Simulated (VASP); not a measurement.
Write the native input for VASP 6.6.1 that does the following.

| Quantity | Value |
| --- | --- |
| Task | single point |
| Functional | PBE |
| Potentials or basis | VASP PAW PBE potentials, release 64 (Si, C) |
| Cutoff | 520 eV |
| k mesh | 8 × 6 × 1 |
| Occupations | fermi-dirac, width 0.02 eV |
| Spin | no spin polarisation |
| Dipole correction | yes |
| k mesh for the DOS | 12 × 9 × 1 |
| Occupations for the DOS | tetrahedron |
| Further INCAR settings | ALGO = Normal; EDIFF = 1e-07; NBANDS = 26 |

The system is SiC, a slab with vacuum.

```
Si C
1.0
     3.09693    0.00000    0.00000
     0.00000    4.37971    0.00000
     0.00000    0.00000   20.64540
Si C
4 4
Direct
  0.00000 0.87500 0.38750
  0.50000 0.37500 0.46250
  0.00000 0.87500 0.53750
  0.50000 0.37500 0.61250
  0.50000 0.62500 0.38750
  0.00000 0.12500 0.46250
  0.50000 0.62500 0.53750
  0.00000 0.12500 0.61250
```

The input as run:

POSCAR

```
SiC
1.0
    3.0969261082      0.0000000000      0.0000000000
    0.0000000000      4.3797149038      0.0000000000
    0.0000000000      0.0000000000     20.6454000000
Si C
4 4
Direct
    0.0000000000      0.8750000000      0.3874957821
    0.5000000000      0.3750000000      0.4624985937
    0.0000000000      0.8750000000      0.5375014058
    0.5000000000      0.3750000000      0.6125042179
    0.5000000000      0.6250000000      0.3874957821
    0.0000000000      0.1250000000      0.4624985937
    0.5000000000      0.6250000000      0.5375014058
    0.0000000000      0.1250000000      0.6125042179
```

INCAR.step1

```
PREC = Accurate
ENCUT = 520
EDIFF = 1E-7
ISMEAR = -1
SIGMA = 0.02
LREAL = F
LASPH = T
NELM = 60
ALGO = Normal
ISIF = 2
LWAVE = F
LCHARG = T
LDIPOL = T
IDIPOL = 3
DIPOL = 0.5 0.5 0.500
GGA = PE
NBANDS = 26
```

KPOINTS.step1

```
Automatic mesh
0
Gamma
  8 6 1
```

INCAR.step2

```
PREC = Accurate
ENCUT = 520
EDIFF = 1E-7
ISMEAR = -5
SIGMA = 0.02
LREAL = F
LASPH = T
NELM = 60
ALGO = Normal
ISIF = 2
LWAVE = F
LCHARG = F
LDIPOL = T
IDIPOL = 3
DIPOL = 0.5 0.5 0.500
GGA = PE
LORBIT = 11
NBANDS = 26
NEDOS = 1001
ICHARG = 11
```

KPOINTS.step2

```
Automatic mesh
0
Gamma
  12 9 1
```

Potentials or basis: VASP PAW PBE potentials, release 64 (Si, C).

Command:

```console
$ cat potpaw_PBE.64/Si/POTCAR potpaw_PBE.64/C/POTCAR > POTCAR
$ cp INCAR.step1 INCAR
$ cp KPOINTS.step1 KPOINTS
$ mpirun -np 1 vasp_std > vasp.out
$ cp INCAR.step2 INCAR
$ cp KPOINTS.step2 KPOINTS
$ mpirun -np 1 vasp_std > vasp.out
```

It gave:

- Valence electrons inside the program's atomic spheres: Si 1.59, 1.64 (each value once); C 2.39, 2.51 (each value once)

It took 5.3 min on 1 thread of Intel(R) Xeon(R) Platinum 8259CL CPU @ 2.50GHz (Skylake/Cascade Lake), with other jobs on the host, peak memory 0.44 GiB.
